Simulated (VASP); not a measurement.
Here is a VASP 6.6.1 calculation.

File INCAR:

```
SYSTEM = MnO
  PREC = Accurate
  ENCUT = 600
  EDIFF = 1E-6
  ISMEAR = 0
  SIGMA = 0.05
  LREAL = .FALSE.
  LASPH = .TRUE.
  NELM = 200
  ALGO = Normal
  ISIF = 2
  LWAVE = .FALSE.
  LCHARG = .TRUE.
  ISPIN = 2
  MAGMOM = 5 0
  LORBIT = 11
  LMAXMIX = 4
  GGA = PE
  LELF = .TRUE.
  LVHAR = .TRUE.
  NBANDS = 20
  GGA_COMPAT = .FALSE.
```

The input KPOINTS:

```
Automatic mesh
0
G
  8 8 8
  0 0 0
```

POSCAR

```
MnO
1.0
    0.0000000000      2.2220003343      2.2220003343
    2.2220003343      0.0000000000      2.2220003343
    2.2220003343      2.2220003343      0.0000000000
Mn O
1 1
Direct
    0.0000000000      0.0000000000      0.0000000000
    0.5000000000      0.5000000000      0.5000000000
```

Potentials or basis: VASP PAW PBE potentials, release 64 (Mn_pv, O).

Command:

```sh
$ cat potpaw_PBE.64/Mn_pv/POTCAR potpaw_PBE.64/O/POTCAR > POTCAR
$ mpirun -np 1 vasp_std > vasp.out
```

Question: What does it give for the pressure?

Answer: 1.1 GPa.

Question: Estimate the net moment.

Answer: 4.82 μB per cell.

Caveat: a cell with one magnetic atom can't hold antiferromagnetic order, which such compounds often take.

The PBE single point behind this (2 atoms in its input) took 47 s (wall time) on one MPI rank of Intel Xeon (Emerald Rapids). The host was shared with other jobs, which can slow a run.
